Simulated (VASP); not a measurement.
# Pd (P6_3/mmc) in VASP: relaxation of cell and atoms with r2SCAN

Aim: the relaxation of cell and atoms of Pd with r2SCAN.

All numbers are computed with VASP 6.6.1; they aren't measurements. Logs are shortened: lines on timing, memory, paths and dates and some standing lists are left out, and cuts for length are marked.

### 1 The cell of the first run

It takes space group P6_3/mmc (No. 194, hexagonal). The conventional cell has a = 2.742 Å, b = 2.742 Å, c = 4.603 Å, α = 90.00°, β = 90.00°, γ = 120.00°. Within 3.6 Å of Pd (site symmetry -6m2) lie 12 Pd at 2.74 to 2.79 Å.

This isn't the form of Pd at room conditions, which is fcc.

### 2 Relaxation of cell and atoms, r2SCAN

POSCAR reads:

```
Pd
1.0
    2.7421833123      0.0000000000      0.0000000000
   -1.3710916561      2.3748004103      0.0000000000
    0.0000000000      0.0000000000      4.6026105066
Pd
2
Direct
    0.6666666667      0.3333333333      0.7500000000
    0.3333333333      0.6666666667      0.2500000000
```

INCAR.step1 reads:

```
ALGO = Normal
EDIFF = 1E-4
ENCUT = 600
GGA = PE
ISMEAR = 0
LASPH = True
LCHARG = False
LREAL = False
LWAVE = True
NELM = 80
PREC = Accurate
SIGMA = 0.1
```

INCAR.step2 reads:

```
ALGO = Normal
EDIFF = 1E-6
EDIFFG = -0.01
ENCUT = 600
IBRION = 2
ISIF = 3
ISMEAR = 0
ISTART = 1
LASPH = True
LCHARG = False
LMIXTAU = True
LREAL = False
LWAVE = False
METAGGA = R2SCAN
NELM = 80
NSW = 80
PREC = Accurate
SIGMA = 0.1
```

KPOINTS reads:

```
k-points
0
Gamma
  18 18 10
```

Potentials or basis: VASP PAW PBE potentials, release 64 (Pd).

Launch:

```bash
$ cat potpaw_PBE.64/Pd/POTCAR > POTCAR
$ cp INCAR.step1 INCAR
$ mpirun -np 1 vasp_std > vasp.out
$ cp INCAR.step2 INCAR
$ mpirun -np 1 vasp_std > vasp.out
```

OUTCAR:

```text
EDIFF = 1E-6
   EDIFFG = -0.01
   ENCUT = 600
   IBRION = 2
   ISIF = 3
   ISMEAR = 0
   ISTART = 1
   LASPH = True
   LREAL = False
   METAGGA = R2SCAN
   NELM = 80
   NSW = 80
   PREC = Accurate

 ion  position               nearest neighbor table
   1  0.667  0.333  0.750-   2 2.79   2 2.79   2 2.79   2 2.79   2 2.79   2 2.79
   2  0.333  0.667  0.250-   1 2.79   1 2.79   1 2.79   1 2.79   1 2.79   1 2.79

  LATTYP: Found a hexagonal cell.
 ALAT       =     2.7421833123
 C/A-ratio  =     1.6784474203

  Lattice vectors:

 A1 = (   2.7421833123,   0.0000000000,   0.0000000000)
 A2 = (  -1.3710916561,   2.3748004103,   0.0000000000)
 A3 = (   0.0000000000,   0.0000000000,   4.6026105066)

Analysis of symmetry for initial positions (statically):
=====================================================================
 Subroutine PRICEL returns:
 Original cell was already a primitive cell.

 Routine SETGRP: Setting up the symmetry group for a
 hexagonal supercell.

 Subroutine GETGRP returns: Found 24 space group operations
 (whereof 12 operations were pure point group operations)
 out of a pool of 24 trial point group operations.

The static configuration has the point symmetry D_3d.
 The point group associated with its full space group is D_6h.

Analysis of symmetry for dynamics (positions and initial velocities):
=====================================================================
 Subroutine PRICEL returns:
 Original cell was already a primitive cell.

 Routine SETGRP: Setting up the symmetry group for a
 hexagonal supercell.

 Subroutine GETGRP returns: Found 24 space group operations
 (whereof 12 operations were pure point group operations)
 out of a pool of 24 trial point group operations.

The dynamic configuration has the point symmetry D_3d.
 The point group associated with its full space group is D_6h.

 Subroutine INISYM returns: Found 24 space group operations
 (whereof 12 operations are pure point group operations),
 and found     1 'primitive' translations

----------------------------------------------------------------------------------------

                                     Primitive cell

  volume of cell :      29.9728

  direct lattice vectors                    reciprocal lattice vectors
     2.742183312  0.000000000  0.000000000     0.364672922  0.210544009  0.000000000
    -1.371091656  2.374800410  0.000000000     0.000000000  0.421088019  0.000000000
     0.000000000  0.000000000  4.602610507     0.000000000  0.000000000  0.217268004

  length of vectors
     2.742183312  2.742183312  4.602610507     0.421088019  0.421088019  0.217268004

  position of ions in fractional coordinates (direct lattice)
     0.666666667  0.333333333  0.750000000
     0.333333333  0.666666667  0.250000000

  ion indices of the primitive-cell ions
   primitive index   ion index
                 1           1
                 2           2

----------------------------------------------------------------------------------------

 KPOINTS: k-points

Automatic generation of k-mesh.
 Grid dimensions read from file:
 generate k-points for:   18   18   10

 Generating k-lattice:

  Cartesian coordinates                     Fractional coordinates (reciprocal lattice)
     0.020259607  0.011696889  0.000000000     0.055555556  0.000000000  0.000000000
     0.000000000  0.023393779  0.000000000     0.000000000  0.055555556  0.000000000
     0.000000000  0.000000000  0.021726800     0.000000000  0.000000000  0.100000000

  Length of vectors
     0.023393779  0.023393779  0.021726800

  Shift w.r.t. Gamma in fractional coordinates (k-lattice)
     0.000000000  0.000000000  0.000000000

 Subroutine IBZKPT returns following result:
 ===========================================

 Found    222 irreducible k-points:

 Following reciprocal coordinates:
            Coordinates               Weight
  0.000000  0.000000  0.000000      1.000000
  0.055556  0.000000  0.000000      6.000000
  0.111111  0.000000  0.000000      6.000000
  0.166667 -0.000000  0.000000      6.000000
  0.222222  0.000000  0.000000      6.000000
  0.277778 -0.000000  0.000000      6.000000
[... 16 lines left out ...]
  0.333333  0.111111  0.000000     12.000000
  0.388889  0.111111  0.000000     12.000000
 [... further k-points ...]
   k-points           NKPTS =    222   k-points in BZ     NKDIM =    222   number of bands    NBANDS=     14
   number of dos      NEDOS =    301   number of ions     NIONS =      2
   total plane-waves  NPLWV =  23040
   dimension x,y,z NGX =    24 NGY =   24 NGZ =   40
   dimension x,y,z NGXF=    48 NGYF=   48 NGZF=   80
   ions per type =               2
   NGX,Y,Z   is equivalent  to a cutoff of  14.55, 14.55, 14.45 a.u.
   NGXF,Y,Z  is equivalent  to a cutoff of  29.10, 29.10, 28.90 a.u.
 SYSTEM =  unknown system
   PREC   = accura    normal or accurate (medium, high low for compatibility)
   ISTART =      1    job   : 0-new  1-cont  2-samecut
   ICHARG =      0    charge: 1-file 2-atom 10-const
   ISPIN  =      1    spin polarized calculation?
   LNONCOLLINEAR =      F non collinear calculations
   LSORBIT =      F    spin-orbit coupling
   LASPH  =      T    aspherical Exc in radial PAW
   ENCUT  =  600.0 eV  44.10 Ry    6.64 a.u.   5.48  5.48  9.19*2*pi/ulx,y,z
   NELM   =     80;   NELMIN=  2; NELMDL=  0     # of ELM steps
   EDIFF  = 0.1E-05   stopping-criterion for ELM
   LREAL  =      F    real-space projection
   EDIFFG = -.1E-01   stopping-criterion for IOM
   NSW    =     80    number of steps for IOM
   IBRION =      2    ionic relax: 0-MD 1-quasi-New 2-CG
   NFREE  =      1    steps in history (QN), initial steepest desc. (CG)
   ISIF   =      3    stress and relaxation
   ISYM   =      2    0-nonsym 1-usesym 2-fastsym
   POTIM  = 0.5000    time-step for ionic-motion
   TEBEG  =    0.0;   TEEND  =   0.0 temperature during run
   PSTRESS=    0.0 pullay stress
   NELECT =      20.0000    total number of electrons
   NUPDOWN=      -1.0000    fix difference up-down
   EMIN   =  10.00;   EMAX   =-10.00  energy-range for DOS
   EFERMI =   0.00;   METHOD = LEGACY
   ISMEAR =     0;   SIGMA  =   0.10  broadening in eV -4-tet -1-fermi 0-gaus
   EFERMI_NEDOS =   21; number of points for ismear=-14 and -15
   IALGO  =     38    algorithm
   IMIX   =      4    mixing-type and parameters
     AMIX     =   0.40;   BMIX     =  1.00
     AMIX_MAG =   1.60;   BMIX_MAG =  1.00
  volume/ion in A,a.u.               =      14.99       101.13
  Fermi-wavevector in a.u.,A,eV,Ry     =   1.430569  2.703384 27.844709  2.046528
  Thomas-Fermi vector in A             =   2.550400
   LORBIT       =      0    0 simple, 1 ext, 2 COOP (PROOUT), +10 PAW based schemes
   METAGGA = R2SCAN    functional components
   LHFCALC =     F    Hartree Fock is set to
   AEXX    =    0.0000 exact exchange contribution
   IVDW    =     0    specifies the selected vdW correction
   LEPSILON=     F    determine dielectric tensor
   LRPA    =     F    only Hartree local field effects (RPA)
 conjugate gradient relaxation of ions
 non-spin polarized calculation
 Gauss-broadening in eV      SIGMA  =   0.10
  energy-cutoff  :      600.00
  volume of cell :       29.97
 maximum number of plane-waves:      1029
 NGX is ok and might be reduce to    24

--------------------------------------- Ionic step        1  -------------------------------------------

 number of electron      19.9999997 magnetization

 Free energy of the ion-electron system (eV)
  ---------------------------------------------------
  ext. energy  EPLUGINS =         0.00000000
  ---------------------------------------------------
  free energy    TOTEN  =       -45.83395763 eV

  energy without entropy =      -45.80860411  energy(sigma->0) =      -45.82128087

------------------------ aborting loop because EDIFF is reached ----------------------------------------

  FORCE on cell =-STRESS in cart. coord.  units (eV):
  Direction    XX          YY          ZZ          XY          YZ          ZX
  --------------------------------------------------------------------------------------
  -------------------------------------------------------------------------------------
  Total        0.1049505      0.1049505      0.2152776      0.0000000      0.0000000      0.0000000
  in kB        5.6100548      5.6100548     11.5075162      0.0000000      0.0000000      0.0000000
  external PRESSURE =       7.5758753 kB  Pullay stress =       0.0000000 kB

 VOLUME and BASIS-vectors are now :
 -----------------------------------------------------------------------------
  energy-cutoff  :      600.00
  volume of cell :       29.97
      direct lattice vectors                 reciprocal lattice vectors
     2.742183312  0.000000000  0.000000000     0.364672922  0.210544009  0.000000000
    -1.371091656  2.374800410  0.000000000     0.000000000  0.421088019  0.000000000
     0.000000000  0.000000000  4.602610507     0.000000000  0.000000000  0.217268004
[... 109 lines left out ...]
 POSITION                                       TOTAL-FORCE (eV/Angst)
 -----------------------------------------------------------------------------------
      1.37263      0.79249      3.45991        -0.000000      0.000000      0.000000
     -0.00000      1.58498      1.15330         0.000000     -0.000000      0.000000
 -----------------------------------------------------------------------------------
    total drift:                               -0.000000      0.000000     -0.000000

  FREE ENERGIE OF THE ION-ELECTRON SYSTEM (eV)
  ---------------------------------------------------
  free  energy   TOTEN  =       -45.8343031855 eV

  energy  without entropy=      -45.8089308646  energy(sigma->0) =      -45.82161703

--------------------------------------- Ionic step        5  -------------------------------------------

 number of electron      19.9999998 magnetization

 Free energy of the ion-electron system (eV)
  ---------------------------------------------------
  ext. energy  EPLUGINS =         0.00000000
  ---------------------------------------------------
  free energy    TOTEN  =       -45.83437753 eV

  energy without entropy =      -45.80925590  energy(sigma->0) =      -45.82181672

 E-fermi :   9.2822     XC(G=0): -13.9746

 val. band max:        9.2805752730   @ k =   0.5000   0.0000   0.3000
 cond. band min:       9.2837876308   @ k =   0.2778   0.1667   0.2000
 fundamental gap:      0.0032123577
 Fermi energy:         9.2821750950

 k-point     1 :       0.0000    0.0000    0.0000
  band No.  band energies     occupation
      1       2.2495      2.00000
      2       3.9948      2.00000
      3       6.2866      2.00000
      4       6.5317      2.00000
      5       6.5317      2.00000
      6       6.8680      2.00000
      7       6.8680      2.00000
      8       7.6381      2.00000
      9       7.6381      2.00000
     10       9.0184      1.99981
     11       9.0184      1.99981
     12      10.3563      0.00000
     13      16.3525      0.00000
     14      27.3610      0.00000

 k-point     2 :       0.0556    0.0000    0.0000
  band No.  band energies     occupation
      1       2.3543      2.00000
      2       4.0708      2.00000
      3       6.2362      2.00000
      4       6.5717      2.00000
      5       6.6015      2.00000
      6       6.8323      2.00000
      7       6.9329      2.00000
      8       7.5610      2.00000
      9       7.5947      2.00000
     10       8.5637      2.00000
[... 362 lines left out ...]
 k-point    24 :       0.3889    0.1111    0.0000
  band No.  band energies     occupation
      1       4.3680      2.00000
      2       4.6903      2.00000
      3       4.7765      2.00000
      4       6.4671      2.00000
      5       6.7606      2.00000
      6       7.0776      2.00000
      7       7.1206      2.00000
      8       8.9812      1.99998
      9       9.1280      1.97079
     10       9.2887      0.92659
     11      11.8444      0.00000
     12      15.4866      0.00000
     13      19.2693      0.00000
     14      19.6176      0.00000

 [... further k-points ...]

------------------------ aborting loop because EDIFF is reached ----------------------------------------

  FORCE on cell =-STRESS in cart. coord.  units (eV):
  Direction    XX          YY          ZZ          XY          YZ          ZX
  --------------------------------------------------------------------------------------
  -------------------------------------------------------------------------------------
  Total       -0.0141686     -0.0141686      0.0120530     -0.0000000      0.0000000      0.0000000
  in kB       -0.7541131     -0.7541131      0.6415111     -0.0000000      0.0000000      0.0000000
  external PRESSURE =      -0.2889050 kB  Pullay stress =       0.0000000 kB

 VOLUME and BASIS-vectors are now :
 -----------------------------------------------------------------------------
  energy-cutoff  :      600.00
  volume of cell :       30.10
      direct lattice vectors                 reciprocal lattice vectors
     2.743260812  0.000000000  0.000000000     0.364529685  0.210461312  0.000000000
    -1.371630406  2.375733553  0.000000000    -0.000000000  0.420922624  0.000000000
    -0.000000000 -0.000000000  4.618877078    -0.000000000 -0.000000000  0.216502839

 POSITION                                       TOTAL-FORCE (eV/Angst)
 -----------------------------------------------------------------------------------
      1.37163      0.79191      3.46416        -0.000000      0.000000      0.000000
     -0.00000      1.58382      1.15472         0.000000     -0.000000      0.000000
 -----------------------------------------------------------------------------------
    total drift:                               -0.000000      0.000000     -0.000000

  FREE ENERGIE OF THE ION-ELECTRON SYSTEM (eV)
  ---------------------------------------------------
  free  energy   TOTEN  =       -45.8343775260 eV

  energy  without entropy=      -45.8092559050  energy(sigma->0) =      -45.82181672

 reached required accuracy - stopping structural energy minimisation
```

Run time: 9.4 min. Hardware: 1 thread of Intel Xeon 6975P-C (Granite Rapids), shared host; peak memory 0.25 GiB.

Results:

```
Free energy                           : -45.8344 eV
Relaxed volume                        : 15.05 Å³/atom
Relaxed cell                          : a = 2.743 Å, b = 2.743 Å, c = 4.619 Å, α = 90.00°, β = 90.00°, γ = 120.00°
Space group after relaxing (to 0.1 Å) : P6_3/mmc (No. 194)
Energy gained by relaxing             : 0.2 meV/atom
Ionic steps                           : 5
Pressure after relaxing               : 0.0 GPa
Band gap on the k mesh                : zero (bands 10 and 11 overlap by 0.95 eV)
```

Stress tensor (GPa, compression positive):
```
-0.08  0.00  0.00
 0.00 -0.08  0.00
 0.00  0.00  0.06
```

The path:
```tsv
step	energy change (eV)	largest force (eV/Å)	pressure (GPa)	volume (Å³)
1	0.0000	0.0000	0.76	29.97
2	0.0003	0.0000	-1.12	30.28
3	-0.0003	0.0000	-0.05	30.10
4	-0.0003	0.0000	-0.07	30.11
5	-0.0004	0.0000	-0.03	30.10
```

Final structure:
```
Pd
1.0
     2.74326    0.00000    0.00000
    -1.37163    2.37573    0.00000
     0.00000    0.00000    4.61888
Pd
2
Direct
  0.66667 0.33333 0.75000
  0.33333 0.66667 0.25000
```

Caveat: the PAW data sets were made with another functional, which shifts forces and pressure a little.
